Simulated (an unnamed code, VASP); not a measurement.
## P3C in VASP and in the unnamed code

File INCAR:

```
SYSTEM = P3C
  PREC = Accurate
  ENCUT = 600
  EDIFF = 1E-7
  ISMEAR = 0
  SIGMA = 0.2
  LREAL = .False.
  LASPH = .True.
  NELM = 100
  ALGO = Normal
  ISIF = 3
  LWAVE = .False.
  LCHARG = .False.
  GGA = PE
  IBRION = 2
  NSW = 36
  EDIFFG = -0.08
```

KPOINTS

```
regular mesh
0
Gamma
  3 3 4
  0 0 0
```

The input POSCAR:

```
P3C
1.0
    5.4000000000     -3.1500000000      0.0000000000
    5.4000000000      3.1500000000      0.0000000000
   -1.7967065600      0.0000000000      4.0930117900
P C
6 2
Direct
    0.6080000000      0.6080000000      0.1470000000
    0.3920000000      0.3920000000      0.8530000000
    0.6080000000      0.1080000000      0.1470000000
    0.1080000000      0.6080000000      0.1470000000
    0.3920000000      0.8920000000      0.8530000000
    0.8920000000      0.3920000000      0.8530000000
    0.0680000000      0.0680000000      0.0300000000
    0.9320000000      0.9320000000      0.9700000000
```

Input for the unnamed code:

```yaml
crystal:
  lattice:
    - [5.4, -3.15, 0.0]
    - [5.4, 3.15, 0.0]
    - [-1.79670656, 0.0, 4.09301179]
  atoms:
    - { symbol: P, position: [0.608, 0.608, 0.147] }
    - { symbol: P, position: [0.392, 0.392, 0.853] }
    - { symbol: P, position: [0.608, 0.108, 0.147] }
    - { symbol: P, position: [0.108, 0.608, 0.147] }
    - { symbol: P, position: [0.392, 0.892, 0.853] }
    - { symbol: P, position: [0.892, 0.392, 0.853] }
    - { symbol: C, position: [0.068, 0.068, 0.03] }
    - { symbol: C, position: [0.932, 0.932, 0.97] }
basis:
  ecutwfc: 420
kpoints:
  mp_grid: { grid: [3, 3, 4] }
hamiltonian:
  xc: pbe
scf:
  occupations: { method: gaussian, width: 0.2 }
  lower_state_search: "off"
output:
  forces: true
  stress: true
  eigenvalues: true
relax:
  adjacent_minimum: "off"
  f_tol: 0.08
  max_steps: 16
  cell: { stress_tol: 0.8 }
```

Alike in both runs: task relaxation of cell and atoms; functional PBE; k mesh 3 × 3 × 4; occupations gaussian, width 0.2 eV; no spin polarisation.

|  | VASP | unnamed code |
| --- | --- | --- |
| version | VASP 6.6.1 | unnamed code |
| potentials or method | VASP PAW PBE potentials, release 64 (P, C), cutoff 600 eV | scalar-relativistic, plane waves, PAW |
| valence electrons in the cell | 38 | 38 |

VASP gave:

* gap on the k mesh at the Fermi level, each at its own relaxed structure (eV): 1.00
* relaxed volume (Å³/atom): 21.40
* relaxed length of the cell vector where the two differ most in proportion (Å): 5.486

Task: Estimate the unnamed code's values.

Result: gap on the k mesh at the Fermi level, each at its own relaxed structure (eV): 0.67; relaxed volume (Å³/atom): 19.13; relaxed length of the cell vector where the two differ most in proportion (Å): 4.925.

One of these differences is far larger than is usual between the two programs; its cause wasn't traced.

Noted on VASP's run: the volume moved by over 15 %.

Run times:

|  | VASP | unnamed code |
| --- | --- | --- |
| wall time | not given | 27 s |
| run on | 1 core | 1 thread |
| processor | Intel Xeon Platinum 8259CL (Skylake/Cascade Lake) | Intel Xeon Platinum 8259CL (Skylake/Cascade Lake) |
| launch command | `mpirun -np 1 vasp_std > vasp.out` | `dft run input.yaml --threads 1 --pin off --max-ram 2560MiB --backend cpu --events-out ev --progress --plain --runs-dir out` |

Each time is that of a single run on a host shared with other jobs, which can slow it. The unnamed code's time covers its whole relaxation, of 7 steps. The unnamed code was a development build. These times show the scale of the cost.
